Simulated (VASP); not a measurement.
Set up this calculation in VASP 6.6.1, as the native input.

```yaml
Task: single point
Functional: PBE
Potentials_or_basis: VASP PAW PBE potentials, release 64 (Zn)
Cutoff: 400 eV
k_mesh: 8 × 8 × 4
Occupations: gaussian, width 0.1 eV
Spin: no spin polarisation
Dipole_correction: no
Further_INCAR_settings: ALGO = Normal; EDIFF = 1e-06; NBANDS = 12
```

The structure of Zn lies in POSCAR:

```
Zn
1.0
    3.1604698777     -2.1405319500      0.0000000000
    3.1604698777      2.1405319500      0.0000000000
   -1.2406701804      0.0000000000      6.9558432287
Zn
1
Direct
    0.0000000000      0.0000000000      0.0000000000
```

The input as run:

INCAR

```
SYSTEM = Zn
  ALGO = Normal
  EDIFF = 1E-6
  ENCUT = 400
  GGA = PE
  GGA_COMPAT = .FALSE.
  ISIF = 2
  ISMEAR = 0
  LASPH = .TRUE.
  LCHARG = .FALSE.
  LREAL = .FALSE.
  LWAVE = .FALSE.
  NBANDS = 12
  NELM = 120
  PREC = Accurate
  SIGMA = 0.1
```

KPOINTS

```
k-points
0
G
  8 8 4
  0 0 0
```

Potentials or basis: VASP PAW PBE potentials, release 64 (Zn).

Run with:

```sh
$ cat potpaw_PBE.64/Zn/POTCAR > POTCAR
$ mpirun -np 1 vasp_std > vasp.out
```

It gave:

```yaml
Pressure: -0.4 GPa
Band_gap_on_the_k_mesh: 1.93 eV, indirect (least direct gap 2.29 eV)
```

Wall time 19 s on 1 thread of Intel(R) Xeon(R) 6975P-C (Granite Rapids) (shared host), peak memory 0.2 GiB.
